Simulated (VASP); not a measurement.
# Fe (P6_3/mmc) in VASP: further runs

Fe is run at these levels: BLYP; tasks: single point.

Everything below comes from runs of VASP 6.6.1. Logs are shortened: lines on timing, memory, paths and dates and some standing lists are left out, and cuts for length are marked.

**1. The cell of the first run**

It takes space group P6_3/mmc (No. 194, hexagonal). Conventional cell: a = 2.416 Å, b = 2.416 Å, c = 7.769 Å, α = 90.00°, β = 90.00°, γ = 120.00°. Within 3.2 Å of Fe (site symmetry -3m) lie 12 Fe at 2.39 to 2.42 Å. Within 3.2 Å of Fe (site symmetry -6m2) lie 12 Fe at 2.39 to 2.42 Å.

This isn't the form of Fe at room conditions, which is bcc.

**2. Single point, BLYP (9.82 Å³/atom)**

The input, INCAR:

```
AGGAC    = 1.0          
AGGAX    = 1.0          
ALDAC    = 0.0          
ALDAX    = 1.0          
ALGO     = Normal         # electronic algorithm
EDIFF    = 1E-6           # SCF threshold, eV
ENCUT    = 520            # plane-wave cutoff, eV
GGA      = B5             # functional
ISIF     = 2              # what is computed and relaxed
ISMEAR   = -1             # smearing method
LASPH    = T              # aspherical terms in the spheres
LCHARG   = F              # write CHGCAR
LREAL    = F              # projectors in reciprocal space
LWAVE    = F              # write WAVECAR
NBANDS   = 24             # bands
NELM     = 80             # most SCF steps
PREC     = Accurate       # precision mode
SIGMA    = 0.1            # smearing width, eV
```

The input, KPOINTS:

```
k-points
0
Gamma
  16 16 5
```

The input, POSCAR:

```
Fe
1.0
    2.4164541331      0.0000000000      0.0000000000
   -1.2082270666      2.0927106663      0.0000000000
    0.0000000000      0.0000000000      7.7688564869
Fe
4
Direct
    0.0000000000      0.0000000000      0.0000000000
    0.0000000000      0.0000000000      0.5000000000
    0.3333333333      0.6666666667      0.2500000000
    0.6666666667      0.3333333333      0.7500000000
```

Potentials or basis: VASP PAW PBE potentials, release 64 (Fe).

Command:

```
$ cat potpaw_PBE.64/Fe/POTCAR > POTCAR
$ mpirun -np 1 vasp_std > vasp.out
```

OUTCAR:

```text
EDIFF = 1E-6
   ENCUT = 520
   GGA = B5
   ISIF = 2
   ISMEAR = -1
   LASPH = T
   LREAL = F
   NELM = 80
   PREC = Accurate

 ion  position               nearest neighbor table
   1  0.000  0.000  0.000-   3 2.39   4 2.39   3 2.39   4 2.39   4 2.39   3 2.39
   2  0.000  0.000  0.500-   3 2.39   4 2.39   3 2.39   4 2.39   4 2.39   3 2.39
   3  0.333  0.667  0.250-   1 2.39   2 2.39   1 2.39   2 2.39   1 2.39   2 2.39
   4  0.667  0.333  0.750-   1 2.39   2 2.39   1 2.39   2 2.39   1 2.39   2 2.39

  LATTYP: Found a hexagonal cell.
 ALAT       =     2.4164541331
 C/A-ratio  =     3.2149819773

  Lattice vectors:

 A1 = (   2.4164541331,   0.0000000000,   0.0000000000)
 A2 = (  -1.2082270666,   2.0927106663,   0.0000000000)
 A3 = (   0.0000000000,   0.0000000000,   7.7688564869)

Analysis of symmetry for initial positions (statically):
=====================================================================
 Subroutine PRICEL returns:
 Original cell was already a primitive cell.

 Routine SETGRP: Setting up the symmetry group for a
 hexagonal supercell.

 Subroutine GETGRP returns: Found 24 space group operations
 (whereof 12 operations were pure point group operations)
 out of a pool of 24 trial point group operations.

The static configuration has the point symmetry D_3d.
 The point group associated with its full space group is D_6h.

Analysis of symmetry for dynamics (positions and initial velocities):
=====================================================================
 Subroutine PRICEL returns:
 Original cell was already a primitive cell.

 Routine SETGRP: Setting up the symmetry group for a
 hexagonal supercell.

 Subroutine GETGRP returns: Found 24 space group operations
 (whereof 12 operations were pure point group operations)
 out of a pool of 24 trial point group operations.

The dynamic configuration has the point symmetry D_3d.
 The point group associated with its full space group is D_6h.

 Subroutine INISYM returns: Found 24 space group operations
 (whereof 12 operations are pure point group operations),
 and found     1 'primitive' translations

----------------------------------------------------------------------------------------

                                     Primitive cell

  volume of cell :      39.2866

  direct lattice vectors                    reciprocal lattice vectors
     2.416454133  0.000000000  0.000000000     0.413829498  0.238924572  0.000000000
    -1.208227067  2.092710666  0.000000000     0.000000000  0.477849144  0.000000000
     0.000000000  0.000000000  7.768856487     0.000000000  0.000000000  0.128719072

  length of vectors
     2.416454133  2.416454133  7.768856487     0.477849144  0.477849144  0.128719072

  position of ions in fractional coordinates (direct lattice)
     0.000000000  0.000000000  0.000000000
     0.000000000  0.000000000  0.500000000
     0.333333333  0.666666667  0.250000000
     0.666666667  0.333333333  0.750000000

  ion indices of the primitive-cell ions
   primitive index   ion index
                 1           1
                 2           2
                 3           3
                 4           4

----------------------------------------------------------------------------------------

 KPOINTS: k-points

Automatic generation of k-mesh.
 Grid dimensions read from file:
 generate k-points for:   16   16    5

 Generating k-lattice:

  Cartesian coordinates                     Fractional coordinates (reciprocal lattice)
     0.025864344  0.014932786  0.000000000     0.062500000  0.000000000  0.000000000
     0.000000000  0.029865571  0.000000000     0.000000000  0.062500000  0.000000000
     0.000000000  0.000000000  0.025743814     0.000000000  0.000000000  0.200000000

  Length of vectors
     0.029865571  0.029865571  0.025743814

  Shift w.r.t. Gamma in fractional coordinates (k-lattice)
     0.000000000  0.000000000  0.000000000

 Subroutine IBZKPT returns following result:
 ===========================================

 Found     90 irreducible k-points:

 Following reciprocal coordinates:
            Coordinates               Weight
  0.000000  0.000000  0.000000      1.000000
  0.062500  0.000000  0.000000      6.000000
  0.125000  0.000000  0.000000      6.000000
  0.187500  0.000000  0.000000      6.000000
  0.250000  0.000000  0.000000      6.000000
  0.312500  0.000000  0.000000      6.000000
[... 16 lines left out ...]
  0.187500  0.187500  0.000000      6.000000
  0.250000  0.187500  0.000000     12.000000
 [... further k-points ...]
   k-points           NKPTS =     90   k-points in BZ     NKDIM =     90   number of bands    NBANDS=     24
   number of dos      NEDOS =    301   number of ions     NIONS =      4
   total plane-waves  NPLWV =  19440
   dimension x,y,z NGX =    18 NGY =   18 NGZ =   60
   dimension x,y,z NGXF=    36 NGYF=   36 NGZF=  120
   ions per type =               4
   NGX,Y,Z   is equivalent  to a cutoff of  12.38, 12.38, 12.84 a.u.
   NGXF,Y,Z  is equivalent  to a cutoff of  24.77, 24.77, 25.68 a.u.
 SYSTEM =  unknown system
   PREC   = accura    normal or accurate (medium, high low for compatibility)
   ISTART =      0    job   : 0-new  1-cont  2-samecut
   ICHARG =      2    charge: 1-file 2-atom 10-const
   ISPIN  =      1    spin polarized calculation?
   LNONCOLLINEAR =      F non collinear calculations
   LSORBIT =      F    spin-orbit coupling
   LASPH  =      T    aspherical Exc in radial PAW
   ENCUT  =  520.0 eV  38.22 Ry    6.18 a.u.   4.49  4.49 14.44*2*pi/ulx,y,z
   NELM   =     80;   NELMIN=  2; NELMDL= -5     # of ELM steps
   EDIFF  = 0.1E-05   stopping-criterion for ELM
   LREAL  =      F    real-space projection
   EDIFFG = 0.1E-04   stopping-criterion for IOM
   NSW    =      0    number of steps for IOM
   IBRION =     -1    ionic relax: 0-MD 1-quasi-New 2-CG
   NFREE  =      0    steps in history (QN), initial steepest desc. (CG)
   ISIF   =      2    stress and relaxation
   ISYM   =      2    0-nonsym 1-usesym 2-fastsym
   POTIM  = 0.5000    time-step for ionic-motion
   TEBEG  =    0.0;   TEEND  =   0.0 temperature during run
   PSTRESS=    0.0 pullay stress
   NELECT =      32.0000    total number of electrons
   NUPDOWN=      -1.0000    fix difference up-down
   EMIN   =  10.00;   EMAX   =-10.00  energy-range for DOS
   EFERMI =   0.00;   METHOD = LEGACY
   ISMEAR =    -1;   SIGMA  =   0.10  broadening in eV -4-tet -1-fermi 0-gaus
   EFERMI_NEDOS =   21; number of points for ismear=-14 and -15
   IALGO  =     38    algorithm
   IMIX   =      4    mixing-type and parameters
     AMIX     =   0.40;   BMIX     =  1.00
     AMIX_MAG =   1.60;   BMIX_MAG =  1.00
  volume/ion in A,a.u.               =       9.82        66.28
  Fermi-wavevector in a.u.,A,eV,Ry     =   1.528891  2.889185 31.803726  2.337508
  Thomas-Fermi vector in A             =   2.636587
   LORBIT       =      0    0 simple, 1 ext, 2 COOP (PROOUT), +10 PAW based schemes
   GGA     = B5    functional components
   LHFCALC =     F    Hartree Fock is set to
   AEXX    =    0.0000 exact exchange contribution
   IVDW    =     0    specifies the selected vdW correction
   LEPSILON=     F    determine dielectric tensor
   LRPA    =     F    only Hartree local field effects (RPA)
 non-spin polarized calculation
  energy-cutoff  :      520.00
  volume of cell :       39.29
 maximum number of plane-waves:      1079
 NGX is ok and might be reduce to    18
   NGX =  9   NGY =  9   NGZ = 29

 number of electron      32.0000017 magnetization

 Free energy of the ion-electron system (eV)
  ---------------------------------------------------
  ext. energy  EPLUGINS =         0.00000000
  ---------------------------------------------------
  free energy    TOTEN  =       -27.87879094 eV

  energy without entropy =      -27.66357492  energy(sigma->0) =      -27.77118293

 E-fermi :   7.8232     XC(G=0): -13.3624

 val. band max:        7.8225500440   @ k =   0.1250   0.0625   0.2000
 cond. band min:       7.8242207520   @ k =   0.4375   0.1250   0.2000
 fundamental gap:      0.0016707080
 Fermi energy:         7.8232083112

 k-point     1 :       0.0000    0.0000    0.0000
  band No.  band energies     occupation
      1      -1.0894      2.00000
      2       1.3342      2.00000
      3       1.3403      2.00000
      4       2.7458      2.00000
      5       5.6145      2.00000
      6       5.6202      2.00000
[... 16 lines left out ...]
     23       8.7619      0.00017
     24       8.7619      0.00017

 k-point     2 :       0.0625    0.0000    0.0000
  band No.  band energies     occupation
      1      -0.9375      2.00000
      2       1.4636      2.00000
      3       1.4689      2.00000
      4       2.8516      2.00000
      5       5.4618      2.00000
      6       5.5443      2.00000
[... 16 lines left out ...]
     23       8.7734      0.00015
     24       9.7928      0.00000

 k-point     3 :       0.1250    0.0000    0.0000
  band No.  band energies     occupation
      1      -0.4931      2.00000
      2       1.8265      2.00000
      3       1.8290      2.00000
      4       3.1426      2.00000
      5       5.1632      2.00000
      6       5.3576      2.00000
[... 16 lines left out ...]
     23       8.8057      0.00011
     24      11.0939      0.00000
[... 514 lines left out ...]
 k-point    23 :       0.1875    0.1875    0.0000
  band No.  band energies     occupation
      1       2.3248      2.00000
      2       3.3046      2.00000
      3       3.3185      2.00000
      4       4.2261      2.00000
      5       4.2368      2.00000
      6       4.4536      2.00000
[... 16 lines left out ...]
     23       9.9887      0.00000
     24      15.9246      0.00000

 k-point    24 :       0.2500    0.1875    0.0000
  band No.  band energies     occupation
      1       3.1200      2.00000
      2       3.4181      2.00000
      3       3.4773      2.00000
      4       4.0579      2.00000
      5       4.0960      2.00000
      6       4.4871      2.00000
[... 16 lines left out ...]
     23      10.8448      0.00000
     24      17.3596      0.00000

 [... further k-points ...]

------------------------ aborting loop because EDIFF is reached ----------------------------------------

  FORCE on cell =-STRESS in cart. coord.  units (eV):
  Direction    XX          YY          ZZ          XY          YZ          ZX
  --------------------------------------------------------------------------------------
  -------------------------------------------------------------------------------------
  Total        6.2309298      6.2309298      6.3387779     -0.0000000      0.0000000     -0.0000000
  in kB      254.1081534    254.1081534    258.5063855     -0.0000000      0.0000000     -0.0000000
  external PRESSURE =     255.5742308 kB  Pullay stress =       0.0000000 kB

 VOLUME and BASIS-vectors are now :
 -----------------------------------------------------------------------------
  energy-cutoff  :      520.00
  volume of cell :       39.29
      direct lattice vectors                 reciprocal lattice vectors
     2.416454133  0.000000000  0.000000000     0.413829498  0.238924572  0.000000000
    -1.208227067  2.092710666  0.000000000     0.000000000  0.477849144  0.000000000
     0.000000000  0.000000000  7.768856487     0.000000000  0.000000000  0.128719072

 POSITION                                       TOTAL-FORCE (eV/Angst)
 -----------------------------------------------------------------------------------
      0.00000      0.00000      0.00000        -0.000000      0.000000      0.000000
      0.00000      0.00000      3.88443        -0.000000      0.000000      0.000000
     -0.00000      1.39514      1.94221         0.000000      0.000000     -0.000000
      1.20823      0.69757      5.82664         0.000000      0.000000      0.000000
 -----------------------------------------------------------------------------------
    total drift:                                0.000000     -0.000000      0.000000

  FREE ENERGIE OF THE ION-ELECTRON SYSTEM (eV)
  ---------------------------------------------------
  free  energy   TOTEN  =       -27.8787909426 eV

  energy  without entropy=      -27.6635749198  energy(sigma->0) =      -27.77118293
```

It took 2.2 min on 1 thread of Intel Xeon 8259CL, shared host; peak memory 0.19 GiB.

Results:

```
Free energy            : -27.8788 eV
Pressure               : 25.6 GPa
Band gap on the k mesh : zero (bands 16 and 17 overlap by 1.91 eV)
```

Caveat: the cell stands under pressure; the PAW data sets were made with another functional, which shifts forces and pressure a little; the run has no spin polarisation. Spin polarisation is off, so any magnetic state and its effect on volume and gap are missing.

**3. Single point, BLYP (10.25 Å³/atom)**

This run uses another cell than the first one, of 10.25 Å³/atom.

The input, INCAR:

```
SYSTEM = Fe
PREC = Accurate
ENCUT = 520
EDIFF = 1E-6
ISMEAR = -1
SIGMA = 0.1
LREAL = .FALSE.
LASPH = .TRUE.
NELM = 80
ALGO = Normal
ISIF = 2
LWAVE = .FALSE.
LCHARG = .FALSE.
GGA = B5
ALDAX = 1.0
AGGAX = 1.0
AGGAC = 1.0
ALDAC = 0.0
NBANDS = 24
```

The input, KPOINTS:

```
Automatic mesh
0
G
  16 16 5
  0 0 0
```

The input, POSCAR:

```
Fe
1.0
    2.4509795710      0.0000000000      0.0000000000
   -1.2254897855      2.1226105726      0.0000000000
    0.0000000000      0.0000000000      7.8798551475
Fe
4
Direct
    0.0000000000      0.0000000000      0.0000000000
    0.0000000000      0.0000000000      0.5000000000
    0.3333333333      0.6666666667      0.2500000000
    0.6666666667      0.3333333333      0.7500000000
```

Potentials or basis: VASP PAW PBE potentials, release 64 (Fe).

Command:

```
$ cat potpaw_PBE.64/Fe/POTCAR > POTCAR
$ mpirun -np 1 vasp_std > vasp.out
```

Wall time 2 min (1 thread of Intel Xeon 8259CL, shared host); peak memory 0.2 GiB.

It converged, with:

* Free energy: -28.0728 eV
* Pressure: 11.4 GPa
* Band gap on the k mesh: zero (bands 16 and 17 overlap by 1.79 eV)

Stress tensor (GPa, compression positive):
```
11.32  0.00  0.00
 0.00 11.32  0.00
 0.00  0.00 11.46
```

Levels at points of the mesh, in eV from the Fermi level:
| k point | band 12 | band 13 | band 14 | band 15 | band 16 | band 17 | band 18 | band 19 | band 20 | band 21 |
| --- | --- | --- | --- | --- | --- | --- | --- | --- | --- | --- |
| (0.00, 0.00, 0.00) | -1.40 | -1.40 | -1.32 | -1.32 | -0.48 | -0.48 | -0.03 | -0.03 | 0.33 | 0.33 |
| (0.50, 0.00, 0.00) | -0.59 | -0.55 | 0.89 | 0.90 | 0.98 | 0.99 | 1.08 | 1.09 | 1.14 | 1.17 |

Caveat: the cell stands under pressure; the PAW data sets were made with another functional, which shifts forces and pressure a little; the run has no spin polarisation.

(Part 1 of 3 ends here.)
